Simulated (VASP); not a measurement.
A run of VASP 6.6.1:

The input INCAR:

```
SYSTEM = CmSe
PREC     = Accurate       ! precision mode
ENCUT    = 500            ! plane-wave cutoff, eV
EDIFF    = 1E-6           ! SCF threshold, eV
ISMEAR   = 0              ! smearing method
SIGMA    = 0.05           ! smearing width, eV
LREAL    = .False.        ! projectors in reciprocal space
LASPH    = .True.         ! aspherical terms in the spheres
NELM     = 200            ! most SCF steps
ALGO     = Normal         ! electronic algorithm
ISIF     = 2              ! what is computed and relaxed
LWAVE    = .False.        ! write WAVECAR
LCHARG   = .False.        ! write CHGCAR
GGA      = PE             ! functional
NBANDS   = 19             ! bands
GGA_COMPAT= .False.      
LMAXMIX  = 6              ! l up to which the mixer works
```

KPOINTS

```
regular mesh
0
Gamma
  10 10 10
  0 0 0
```

The input POSCAR:

```
CmSe
1.0
    0.0000000000      2.9371902137      2.9371902137
    2.9371902137      0.0000000000      2.9371902137
    2.9371902137      2.9371902137      0.0000000000
Cm Se
1 1
Direct
    0.5000000000      0.5000000000      0.5000000000
    0.0000000000      0.0000000000      0.0000000000
```

Potentials or basis: VASP PAW PBE potentials, release 64 (Cm, Se).

Launch:

```console
$ cat potpaw_PBE.64/Cm/POTCAR potpaw_PBE.64/Se/POTCAR > POTCAR
$ mpirun -np 1 vasp_std > vasp.out
```

Hardware: 1 thread of Intel Xeon 8259CL (shared host).

How long does it take, and how much memory?

Run time: 86 s on 1 thread of Intel Xeon 8259CL, with other jobs on the host, peak memory 0.22 GiB. Counts: scf iterations 22, k points 47.
